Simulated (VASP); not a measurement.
# SrB (C2/m) in VASP: a series of runs

The runs below take SrB through single point, relaxation of cell and atoms, with PBE.

All numbers are computed with VASP 6.6.1; they aren't measurements. Logs are shortened: lines on timing, memory, paths and dates and some standing lists are left out, and cuts for length are marked.

## (1) The cell of the first run

Symmetry: C2/m, No. 12, monoclinic system. Conventional cell: a = 5.823 Å, b = 4.769 Å, c = 3.570 Å, α = 90.00°, β = 104.66°, γ = 90.00°. Sr (site symmetry 2/m) has 8 B at 2.98 to 3.78 Å and 6 Sr at 3.57 to 3.76 Å within 3.9 Å. Within 3.9 Å of B (site symmetry 2/m) lie 8 Sr at 2.98 to 3.78 Å and 6 B at 3.57 to 3.76 Å.

## (2) Single point, PBE

Input file INCAR:

```
  PREC = Accurate
  ENCUT = 500
  EDIFF = 1E-6
  ISMEAR = 0
  SIGMA = 0.1
  LREAL = F
  LASPH = T
  NELM = 120
  ALGO = Normal
  ISIF = 2
  LWAVE = F
  LCHARG = F
  GGA = PE
  NBANDS = 14
  GGA_COMPAT = F
```

Input file KPOINTS:

```
regular mesh
0
Gamma
  6 6 6
```

Input file POSCAR:

```
SrB
1.0
    2.9116047975     -2.3843134653      0.0000000000
    2.9116047975      2.3843134653      0.0000000000
   -0.9032927573      0.0000000000      3.4537108178
Sr B
1 1
Direct
    0.5000000000      0.5000000000      0.0000000000
    0.0000000000      0.0000000000      0.5000000000
```

Potentials or basis: VASP PAW PBE potentials, release 64 (Sr_sv, B).

On the command line:

```sh
$ cat potpaw_PBE.64/Sr_sv/POTCAR potpaw_PBE.64/B/POTCAR > POTCAR
$ mpirun -np 1 vasp_std > vasp.out
```

OUTCAR:

```text
PREC = Accurate
   ENCUT = 500
   EDIFF = 1E-6
   ISMEAR = 0
   LREAL = F
   LASPH = T
   NELM = 120
   ISIF = 2
   GGA = PE

 ion  position               nearest neighbor table
   1  0.500  0.500  0.000-   2 2.98   2 2.98   2 2.98   2 2.98   2 3.01   2 3.01
   2  0.000  0.000  0.500-   1 2.98   1 2.98   1 2.98   1 2.98   1 3.01   1 3.01

  LATTYP: Found a base centered monoclinic cell.
 ALAT       =     5.8232095950
 B/A-ratio  =     0.8189001019
 C/A-ratio  =     0.6130436769
 COS(beta)  =    -0.2530315575

  Lattice vectors:

 A1 = (   2.9116047975,  -2.3843134653,   0.0000000000)
 A2 = (   2.9116047975,   2.3843134653,   0.0000000000)
 A3 = (  -0.9032927573,   0.0000000000,   3.4537108178)

Analysis of symmetry for initial positions (statically):
=====================================================================
 Subroutine PRICEL returns:
 Original cell was already a primitive cell.

 Routine SETGRP: Setting up the symmetry group for a
 base centered monoclinic supercell.

 Subroutine GETGRP returns: Found  4 space group operations
 (whereof  4 operations were pure point group operations)
 out of a pool of  4 trial point group operations.

The static configuration has the point symmetry C_2h.

Analysis of symmetry for dynamics (positions and initial velocities):
=====================================================================
 Subroutine PRICEL returns:
 Original cell was already a primitive cell.

 Routine SETGRP: Setting up the symmetry group for a
 base centered monoclinic supercell.

 Subroutine GETGRP returns: Found  4 space group operations
 (whereof  4 operations were pure point group operations)
 out of a pool of  4 trial point group operations.

The dynamic configuration has the point symmetry C_2h.

 Subroutine INISYM returns: Found  4 space group operations
 (whereof  4 operations are pure point group operations),
 and found     1 'primitive' translations

----------------------------------------------------------------------------------------

                                     Primitive cell

  volume of cell :      47.9526

  direct lattice vectors                    reciprocal lattice vectors
     2.911604797 -2.384313465  0.000000000     0.171726603 -0.209703970  0.044913835
     2.911604797  2.384313465  0.000000000     0.171726603  0.209703970  0.044913835
    -0.903292757  0.000000000  3.453710818     0.000000000  0.000000000  0.289543640

  length of vectors
     3.763295524  3.763295524  3.569881821     0.274741758  0.274741758  0.289543640

  position of ions in fractional coordinates (direct lattice)
     0.500000000  0.500000000  0.000000000
     0.000000000  0.000000000  0.500000000

  ion indices of the primitive-cell ions
   primitive index   ion index
                 1           1
                 2           2

----------------------------------------------------------------------------------------

 KPOINTS: regular mesh

Automatic generation of k-mesh.
 Grid dimensions read from file:
 generate k-points for:    6    6    6

 Generating k-lattice:

  Cartesian coordinates                     Fractional coordinates (reciprocal lattice)
     0.028621100 -0.034950662  0.007485639     0.166666667  0.000000000 -0.000000000
     0.028621100  0.034950662  0.007485639     0.000000000  0.166666667 -0.000000000
     0.000000000  0.000000000  0.048257273     0.000000000  0.000000000  0.166666667

  Length of vectors
     0.045790293  0.045790293  0.048257273

  Shift w.r.t. Gamma in fractional coordinates (k-lattice)
     0.000000000  0.000000000  0.000000000

 Subroutine IBZKPT returns following result:
 ===========================================

 Found     68 irreducible k-points:

 Following reciprocal coordinates:
            Coordinates               Weight
  0.000000  0.000000  0.000000      1.000000
  0.166667  0.000000 -0.000000      4.000000
  0.333333  0.000000 -0.000000      4.000000
  0.500000 -0.000000  0.000000      2.000000
  0.166667  0.166667 -0.000000      2.000000
  0.333333  0.166667  0.000000      4.000000
[... 16 lines left out ...]
 -0.333333  0.166667  0.166667      4.000000
 -0.166667  0.166667  0.166667      4.000000
 [... further k-points ...]
   k-points           NKPTS =     68   k-points in BZ     NKDIM =     68   number of bands    NBANDS=     14
   number of dos      NEDOS =    301   number of ions     NIONS =      2
   total plane-waves  NPLWV =  21952
   dimension x,y,z NGX =    28 NGY =   28 NGZ =   28
   dimension x,y,z NGXF=    56 NGYF=   56 NGZF=   56
   ions per type =               1   1
   NGX,Y,Z   is equivalent  to a cutoff of  12.37, 12.37, 13.04 a.u.
   NGXF,Y,Z  is equivalent  to a cutoff of  24.74, 24.74, 26.08 a.u.
 SYSTEM =  unknown system
   PREC   = accura    normal or accurate (medium, high low for compatibility)
   ISTART =      0    job   : 0-new  1-cont  2-samecut
   ICHARG =      2    charge: 1-file 2-atom 10-const
   ISPIN  =      1    spin polarized calculation?
   LNONCOLLINEAR =      F non collinear calculations
   LSORBIT =      F    spin-orbit coupling
   LASPH  =      T    aspherical Exc in radial PAW
   ENCUT  =  500.0 eV  36.75 Ry    6.06 a.u.   6.86  6.86  6.51*2*pi/ulx,y,z
   NELM   =    120;   NELMIN=  2; NELMDL= -5     # of ELM steps
   EDIFF  = 0.1E-05   stopping-criterion for ELM
   LREAL  =      F    real-space projection
   EDIFFG = 0.1E-04   stopping-criterion for IOM
   NSW    =      0    number of steps for IOM
   IBRION =     -1    ionic relax: 0-MD 1-quasi-New 2-CG
   NFREE  =      0    steps in history (QN), initial steepest desc. (CG)
   ISIF   =      2    stress and relaxation
   ISYM   =      2    0-nonsym 1-usesym 2-fastsym
   POTIM  = 0.5000    time-step for ionic-motion
   TEBEG  =    0.0;   TEEND  =   0.0 temperature during run
   PSTRESS=    0.0 pullay stress
   NELECT =      13.0000    total number of electrons
   NUPDOWN=      -1.0000    fix difference up-down
   EMIN   =  10.00;   EMAX   =-10.00  energy-range for DOS
   EFERMI =   0.00;   METHOD = LEGACY
   ISMEAR =     0;   SIGMA  =   0.10  broadening in eV -4-tet -1-fermi 0-gaus
   EFERMI_NEDOS =   21; number of points for ismear=-14 and -15
   IALGO  =     38    algorithm
   IMIX   =      4    mixing-type and parameters
     AMIX     =   0.40;   BMIX     =  1.00
     AMIX_MAG =   1.60;   BMIX_MAG =  1.00
  volume/ion in A,a.u.               =      23.98       161.80
  Fermi-wavevector in a.u.,A,eV,Ry     =   1.059543  2.002246 15.274335  1.122632
  Thomas-Fermi vector in A             =   2.194892
   LORBIT       =      0    0 simple, 1 ext, 2 COOP (PROOUT), +10 PAW based schemes
   GGA     = PE    functional components
   LHFCALC =     F    Hartree Fock is set to
   AEXX    =    0.0000 exact exchange contribution
   IVDW    =     0    specifies the selected vdW correction
   LEPSILON=     F    determine dielectric tensor
   LRPA    =     F    only Hartree local field effects (RPA)
 non-spin polarized calculation
 Gauss-broadening in eV      SIGMA  =   0.10
  energy-cutoff  :      500.00
  volume of cell :       47.95
 maximum number of plane-waves:      1231
   NGX = 13   NGY = 13   NGZ = 13

 number of electron      13.0000001 magnetization

 Free energy of the ion-electron system (eV)
  ---------------------------------------------------
  ext. energy  EPLUGINS =         0.00000000
  ---------------------------------------------------
  free energy    TOTEN  =        -6.18904094 eV

  energy without entropy =       -6.17796879  energy(sigma->0) =       -6.18350487

 E-fermi :   2.2338     XC(G=0):  -9.0541

 val. band max:        2.2258905600   @ k =   0.3333   0.0000   0.5000
 cond. band min:       2.2440933473   @ k =  -0.1667  -0.1667   0.3333
 fundamental gap:      0.0182027873
 Fermi energy:         2.2338063665

 k-point     1 :       0.0000    0.0000    0.0000
  band No.  band energies     occupation
      1     -32.6141      2.00000
      2     -14.4824      2.00000
      3     -14.4821      2.00000
      4     -14.4265      2.00000
      5      -4.6175      2.00000
      6       3.9153      0.00000
      7       4.0628      0.00000
      8       4.2396      0.00000
      9       4.3173      0.00000
     10       4.7251      0.00000
     11       6.9485      0.00000
     12       8.0968      0.00000
     13       8.3468      0.00000
     14      10.3275      0.00000

 k-point     2 :       0.1667    0.0000   -0.0000
  band No.  band energies     occupation
      1     -32.6070      2.00000
      2     -14.5978      2.00000
      3     -14.4747      2.00000
      4     -14.4216      2.00000
      5      -4.2905      2.00000
      6       2.3998      0.01892
      7       3.4036      0.00000
      8       4.3831      0.00000
      9       4.7914      0.00000
     10       5.6251      0.00000
     11       7.4525      0.00000
     12       8.7264      0.00000
     13       8.9173      0.00000
     14      10.2714      0.00000

 k-point     3 :       0.3333    0.0000   -0.0000
  band No.  band energies     occupation
      1     -32.5926      2.00000
      2     -14.8187      2.00000
      3     -14.4601      2.00000
      4     -14.4104      2.00000
      5      -3.4793      2.00000
      6       0.6706      2.00000
      7       2.7216      0.00000
      8       4.1351      0.00000
      9       5.4284      0.00000
     10       7.1532      0.00000
     11       7.8340      0.00000
     12       9.8639      0.00000
     13      10.1348      0.00000
     14      10.6263      0.00000

 k-point     4 :       0.5000   -0.0000    0.0000
  band No.  band energies     occupation
      1     -32.5855      2.00000
      2     -14.9243      2.00000
      3     -14.4532      2.00000
      4     -14.4044      2.00000
      5      -2.8736      2.00000
      6      -0.2398      2.00000
      7       2.4534      0.00190
      8       4.0247      0.00000
      9       5.8114      0.00000
     10       7.3943      0.00000
     11       9.1021      0.00000
     12       9.9767      0.00000
     13      10.5005      0.00000
     14      10.8238      0.00000

 k-point     5 :       0.1667    0.1667   -0.0000
  band No.  band energies     occupation
      1     -32.6005      2.00000
      2     -14.6000      2.00000
      3     -14.5513      2.00000
      4     -14.4188      2.00000
      5      -4.1343      2.00000
      6       2.3883      0.02885
      7       2.9614      0.00000
      8       3.8829      0.00000
      9       5.4201      0.00000
     10       5.9220      0.00000
     11       7.6155      0.00000
[... 276 lines left out ...]
 k-point    22 :       0.5000    0.1667    0.1667
  band No.  band energies     occupation
      1     -32.5668      2.00000
      2     -14.8705      2.00000
      3     -14.5546      2.00000
      4     -14.5457      2.00000
      5      -2.9335      2.00000
      6       0.6890      2.00000
      7       2.6253      0.00000
      8       2.9710      0.00000
      9       6.0787      0.00000
     10       7.4664      0.00000
     11       8.3132      0.00000
     12       9.1201      0.00000
     13      10.1764      0.00000
     14      11.1080      0.00000

 k-point    23 :      -0.3333    0.1667    0.1667
  band No.  band energies     occupation
      1     -32.5738      2.00000
      2     -14.7726      2.00000
      3     -14.5730      2.00000
      4     -14.5462      2.00000
      5      -3.1986      2.00000
      6       1.2219      2.00000
      7       2.3949      0.02269
      8       3.1370      0.00000
      9       6.0662      0.00000
     10       7.4361      0.00000
     11       8.0753      0.00000
     12       8.4840      0.00000
     13       9.9139      0.00000
     14      10.7791      0.00000

 k-point    24 :      -0.1667    0.1667    0.1667
  band No.  band energies     occupation
      1     -32.5873      2.00000
      2     -14.6030      2.00000
      3     -14.5881      2.00000
      4     -14.5400      2.00000
      5      -3.6592      2.00000
      6       2.0269      1.99657
      7       2.6310      0.00000
      8       2.9496      0.00000
      9       6.3695      0.00000
     10       6.4809      0.00000
     11       7.5502      0.00000
     12       8.6753      0.00000
     13       9.3711      0.00000
     14      11.2494      0.00000

 [... further k-points ...]
[... 5 lines left out ...]
  --------------------------------------------------------------------------------------
  -------------------------------------------------------------------------------------
  Total       -1.1371660     -0.0301904      0.3752561      0.0000000      0.0000000      0.4506207
  in kB      -37.9946735     -1.0087132     12.5379534      0.0000000      0.0000000     15.0560123
  external PRESSURE =      -8.8218111 kB  Pullay stress =       0.0000000 kB

 VOLUME and BASIS-vectors are now :
 -----------------------------------------------------------------------------
  energy-cutoff  :      500.00
  volume of cell :       47.95
      direct lattice vectors                 reciprocal lattice vectors
     2.911604797 -2.384313465  0.000000000     0.171726603 -0.209703970  0.044913835
     2.911604797  2.384313465  0.000000000     0.171726603  0.209703970  0.044913835
    -0.903292757  0.000000000  3.453710818     0.000000000  0.000000000  0.289543640

 POSITION                                       TOTAL-FORCE (eV/Angst)
 -----------------------------------------------------------------------------------
      2.91160      0.00000      0.00000         0.000000     -0.000000      0.000000
     -0.45165      0.00000      1.72686         0.000000      0.000000      0.000000
 -----------------------------------------------------------------------------------
    total drift:                                0.000000      0.000000     -0.000000

  FREE ENERGIE OF THE ION-ELECTRON SYSTEM (eV)
  ---------------------------------------------------
  free  energy   TOTEN  =        -6.1890409404 eV

  energy  without entropy=       -6.1779687903  energy(sigma->0) =       -6.18350487
```

Wall time 25 s (1 thread of Intel Xeon Platinum 8375C at 2.90GHz (Ice Lake), shared host); peak memory 0.19 GiB.

What came out:

```yaml
Free_energy: -6.1890 eV
Pressure: -0.9 GPa
Band_gap_on_the_k_mesh: zero (an odd number of electrons rules out a gap without spin polarisation)
```

Stress tensor (GPa, compression positive):
```
-3.80  0.00  1.51
 0.00 -0.10  0.00
 1.51  0.00  1.25
```

Levels at points of the mesh, in eV from the Fermi level:
```csv
k point,band 3,band 4,band 5,band 6,band 7,band 8,band 9,band 10
"(0.00, 0.00, 0.00)",-16.72,-16.66,-6.85,1.68,1.83,2.01,2.08,2.49
"(0.50, 0.00, 0.00)",-16.69,-16.64,-5.11,-2.47,0.22,1.79,3.58,5.16
"(0.50, 0.50, 0.00)",-16.98,-16.62,-5.41,-0.72,0.09,1.50,2.56,5.17
"(0.00, 0.00, 0.50)",-16.68,-16.65,-4.90,-2.39,0.03,1.57,3.80,4.78
"(0.50, 0.00, 0.50)",-16.99,-16.65,-5.22,-0.65,0.19,1.61,2.17,4.62
"(0.50, 0.50, 0.50)",-16.94,-16.87,-3.93,-1.90,-1.31,-1.18,5.26,6.70
```

Caveat: the stress differs along the axes, from -4 to 1 GPa; an odd number of electrons without spin polarisation forces a metal; a magnetic or distorted state may lie lower.

(Continued in part 2 of 2.)
